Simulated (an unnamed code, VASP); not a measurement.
# Two plane-wave programs on TiSi4Ir

```
CELL_PARAMETERS angstrom
3.60679 0.00000 0.00000
0.00000 3.60679 0.00000
0.00000 0.00000 7.29302
ATOMIC_POSITIONS crystal
Ti 0.00000 0.00000 0.00000
Si 0.50000 0.00000 0.73736
Si 0.00000 0.50000 0.26264
Si 0.50000 0.00000 0.26264
Si 0.00000 0.50000 0.73736
Ir 0.50000 0.50000 0.50000
```

Change from the starting cell: species swapped into the NaYF4 type (P4/mmm, No. 123).

Alike in both runs: task relaxation of cell and atoms; functional PBE; k mesh 10 × 10 × 6; occupations gaussian, width 0.1 eV; no spin polarisation.

```csv
,VASP,unnamed code
version,VASP 6.6.1,unnamed code
potentials or method,"VASP PAW PBE potentials, release 64 (Ti_sv, Si, Ir)","scalar-relativistic, plane waves, PAW"
plane-wave cutoff (eV),500,420
valence electrons in the cell,37,45
```

```csv
,VASP,unnamed code,unnamed code less VASP
"gap on the k mesh at the Fermi level, each at its own relaxed structure (eV)",none,none,-
relaxed volume (Å³/atom),15.82,15.82,+0.005
relaxed length of the cell vector where the two differ most in proportion (Å),7.272,7.274,+0.0014
```

A gap of «none» marks a metal or a gap that the smearing closes. VASP's potentials hold 37 valence electrons a cell and the unnamed code's 45, so a difference there can come from the potentials and not from the codes.

Neither program's run includes spin-orbit coupling.

Cost of the runs:

- unnamed code: 30 s of wall time on 1 thread of an Intel Xeon 6975P-C (Granite Rapids), started by `dft run input.yaml --threads 1 --pin off --max-ram 2560MiB --backend cpu --events-out ev --progress --plain --runs-dir out`.

Each run was timed once on a host shared with other jobs, which can slow it. The unnamed code's time covers its whole relaxation, of 4 steps. The unnamed code was a development build. These times show the scale of the cost.
